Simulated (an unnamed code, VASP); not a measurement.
## Ge in VASP and in the unnamed code

Contents of INCAR:

```
PREC     = Accurate       # precision mode
ENCUT    = 600            # plane-wave cutoff, eV
EDIFF    = 1E-6           # SCF threshold, eV
ISMEAR   = 0              # smearing method
SIGMA    = 0.1            # smearing width, eV
LREAL    = F              # projectors in reciprocal space
LASPH    = T              # aspherical terms in the spheres
NELM     = 100            # most SCF steps
ALGO     = Normal         # electronic algorithm
ISIF     = 3              # what is computed and relaxed
LWAVE    = F              # write WAVECAR
LCHARG   = F              # write CHGCAR
IBRION   = 2              # ionic algorithm
NSW      = 100            # ionic steps
EDIFFG   = -0.005         # ionic threshold
```

KPOINTS

```
Automatic mesh
0
Gamma
  14 14 14
```

The input POSCAR:

```
Ge
1.0
    0.0000000000      2.8287700000      2.8287700000
    2.8287700000      0.0000000000      2.8287700000
    2.8287700000      2.8287700000      0.0000000000
Ge
2
Direct
    0.5000000000      0.5000000000      0.5000000000
    0.7500000000      0.7500000000      0.7500000000
```

Input for the unnamed code:

```yaml
crystal:
  lattice:
    - [0.0, 2.82877, 2.82877]
    - [2.82877, 0.0, 2.82877]
    - [2.82877, 2.82877, 0.0]
  atoms:
    - { symbol: Ge, position: [0.5, 0.5, 0.5] }
    - { symbol: Ge, position: [0.75, 0.75, 0.75] }
basis:
  ecutwfc: 420
kpoints:
  mp_grid: { grid: [14, 14, 14] }
hamiltonian:
  xc: lda
  pseudopotentials: { kind: paw, paw: { folder: soft_1 } }
scf:
  occupations: { method: gaussian, width: 0.1 }
output:
  forces: true
  stress: true
  eigenvalues: true
relax:
  adjacent_minimum: "off"
  f_tol: 0.005
  max_steps: 80
  cell: { stress_tol: 0.05 }
```

Alike in both runs: task relaxation of cell and atoms; functional LDA; k mesh 14 × 14 × 14; occupations gaussian, width 0.1 eV; no spin polarisation.

|  | VASP | unnamed code |
| --- | --- | --- |
| version | VASP 6.6.1 | unnamed code |
| potentials or method | VASP PAW LDA potentials, release 64 (Ge_d) | scalar-relativistic, plane waves, PAW |
| plane-wave cutoff (eV) | 600 | 420 |
| valence electrons in the cell | 28 | 28 |

VASP gave:

| Item | Value |
| --- | --- |
| gap on the k mesh at the Fermi level, each at its own relaxed structure (eV) | none |
| relaxed volume (Å³/atom) | 22.25 |
| relaxed length of the cell vector where the two differ most in proportion (Å) | 3.977 |

Problem. What did the unnamed code give for the same quantities?

Solution. gap on the k mesh at the Fermi level, each at its own relaxed structure (eV): none; relaxed volume (Å³/atom): 22.20; relaxed length of the cell vector where the two differ most in proportion (Å): 3.975.

The unnamed code warns that its potentials were made for another functional, while VASP's fit it. LDA's correlation is that of Perdew and Zunger in VASP and of Perdew and Wang (1992) in the unnamed code. A gap of «none» marks a metal or a gap that the smearing closes.

Time and hardware:

|  | VASP | unnamed code |
| --- | --- | --- |
| wall time | not given | 5.3 s |
| run on | 1 core | 1 thread |
| processor | Intel Xeon 8259CL | AMD EPYC 9R45 (Zen 5) |
| launch command | `mpirun -np 1 vasp_std > vasp.out` | `dft run input.yaml --threads 1 --pin off --max-ram 2048MiB --backend cpu --events-out ev --progress --plain --runs-dir out` |

Each run was timed once on a host shared with other jobs, which can slow it. The unnamed code's time covers its whole relaxation, of 4 steps. The unnamed code was a development build. These times show the scale of the cost.
